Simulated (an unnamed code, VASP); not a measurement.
**HfB: VASP beside the unnamed code**

The input INCAR:

```
SYSTEM = HfB
PREC = Accurate ; ENCUT = 500
EDIFF = 1E-7 ; ISMEAR = 0
SIGMA = 0.1 ; LREAL = .False.
LASPH = .True. ; NELM = 120
ALGO = Normal ; ISIF = 3
LWAVE = .False. ; LCHARG = .False.
GGA = PE ; IBRION = 2
NSW = 90 ; EDIFFG = -0.04
GGA_COMPAT = .False. ; NELMIN = 4
```

KPOINTS

```
Automatic mesh
0
Gamma
  6 6 4
  0 0 0
```

Contents of POSCAR:

```
HfB
1.0
    3.3709729134      0.0000000000      0.0000000000
   -1.6854864567      2.9193481785      0.0000000000
    0.0000000000      0.0000000000      4.8156759945
Hf B
2 2
Direct
    0.0000000000      0.0000000000      0.0000000000
    0.0000000000      0.0000000000      0.5000000000
    0.3333333333      0.6666666667      0.2500000000
    0.6666666667      0.3333333333      0.7500000000
```

Input for the unnamed code:

```yaml
crystal:
  lattice:
    - [3.3709729134, 0.0, 0.0]
    - [-1.6854864567, 2.9193481785, 0.0]
    - [0.0, 0.0, 4.8156759945]
  atoms:
    - { symbol: Hf, position: [0.0, 0.0, 0.0] }
    - { symbol: Hf, position: [0.0, 0.0, 0.5] }
    - { symbol: B, position: [0.3333333333, 0.6666666667, 0.25] }
    - { symbol: B, position: [0.6666666667, 0.3333333333, 0.75] }
basis:
  ecutwfc: 420
kpoints:
  mp_grid: { grid: [6, 6, 4] }
hamiltonian:
  xc: pbe
scf:
  occupations: { method: gaussian, width: 0.1 }
  lower_state_search: "off"
output:
  forces: true
  stress: true
  eigenvalues: true
relax:
  adjacent_minimum: "off"
  f_tol: 0.04
  max_steps: 70
  cell: { stress_tol: 0.4 }
```

Alike in both runs: task relaxation of cell and atoms; functional PBE; k mesh 6 × 6 × 4; occupations gaussian, width 0.1 eV; no spin polarisation.

```csv
,VASP,unnamed code
version,VASP 6.6.1,unnamed code
potentials or method,"VASP PAW PBE potentials, release 64 (Hf_pv, B), cutoff 500 eV","scalar-relativistic, plane waves, PAW"
valence electrons in the cell,26,58
```

The unnamed code gave:

| Item | Value |
| --- | --- |
| gap on the k mesh at the Fermi level, each at its own relaxed structure (eV) | none |
| relaxed volume (Å³/atom) | 14.84 |
| relaxed cell length with the largest relative difference (Å) | 6.132 |

Question: What did VASP give for the same quantities?

Answer: gap on the k mesh at the Fermi level, each at its own relaxed structure (eV): none; relaxed volume (Å³/atom): 14.83; relaxed cell length with the largest relative difference (Å): 6.130.

A gap of «none» marks a metal or a gap that the smearing closes. VASP's potentials hold 26 valence electrons a cell and the unnamed code's 58, so a difference there can come from the potentials and not from the codes.

Spin-orbit coupling is off throughout. Noted on VASP's run: the volume moved by over 15 %.

Run times:

|  | VASP | unnamed code |
| --- | --- | --- |
| wall time | not given | 89 s |
| run on | 1 core | 1 thread |
| processor | Intel Xeon 6975P-C (Granite Rapids) | not recorded |
| launch command | `mpirun -np 1 vasp_std > vasp.out` | `dft run input.yaml --threads 1 --pin off --max-ram 2560MiB --backend cpu --events-out ev --progress --plain --runs-dir out` |

Each run was timed once on a host shared with other jobs, which can slow it. The unnamed code's time covers its whole relaxation, of 11 steps. The unnamed code was a development build. These times show the scale of the cost.
